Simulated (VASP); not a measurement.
A run of VASP 6.6.1:

File INCAR:

```
SYSTEM = HW4C4
  PREC = Accurate
  ENCUT = 520
  EDIFF = 1E-6
  ISMEAR = 0
  SIGMA = 0.05
  LREAL = .FALSE.
  LASPH = .TRUE.
  NELM = 120
  ALGO = Normal
  ISIF = 2
  LWAVE = .FALSE.
  LCHARG = .FALSE.
  GGA = PE
  IVDW = 12
  NBANDS = 88
  GGA_COMPAT = .FALSE.
  NELMDL = -8
```

KPOINTS

```
regular mesh
0
G
  1 1 1
  0 0 0
```

File POSCAR:

```
HW4C4
1.0
    5.7964600000      0.0000000000      0.0000000000
    0.0000000000      5.6696800000      0.0000000000
    0.0000000000      0.0000000000     15.1832350000
W C H
8 8 2
Direct
    0.0000000000      0.0000000000      0.0658621170
    0.2744571687     -0.0164778259      0.2526925257
    0.0000000000      0.5000000000      0.0658621170
    0.2303854421      0.4857485784      0.2225691692
    0.5000000000      0.0000000000      0.0658621170
    0.7666127257     -0.0054712083      0.2223107263
    0.5000000000      0.5000000000      0.0658621170
    0.7033870673      0.5081669512      0.2565243178
   -0.0347874392      0.2704923382      0.1660994511
    0.4830912315      0.2639884438      0.3065908550
    0.0021390642      0.7561518463      0.1657278571
    0.0801502986      0.7259355025      0.3717657666
    0.4856025919      0.2306899155      0.1746988043
    0.9871675126      0.2518821168      0.2695901763
    0.4938189861      0.7444954565      0.1752679189
    0.8755744023      0.7524403494      0.3281586566
    0.2725244373      0.7919999012      0.3443273453
    0.1364289584      0.6371511267      0.4223407594
```

Potentials or basis: VASP PAW PBE potentials, release 64 (W_sv, C, H).

Command:

```sh
$ cat potpaw_PBE.64/W_sv/POTCAR potpaw_PBE.64/C/POTCAR potpaw_PBE.64/H/POTCAR > POTCAR
$ mpirun -np 1 vasp_gam > vasp.out
```

Hardware: 1 thread of Intel Xeon 8481C (shared host).

Q: Estimate the wall time of this run.

A: Wall time 3.9 min on 1 thread of Intel Xeon 8481C, with other jobs on the host, peak memory 0.51 GiB. Counts: scf iterations 32, k points 1.
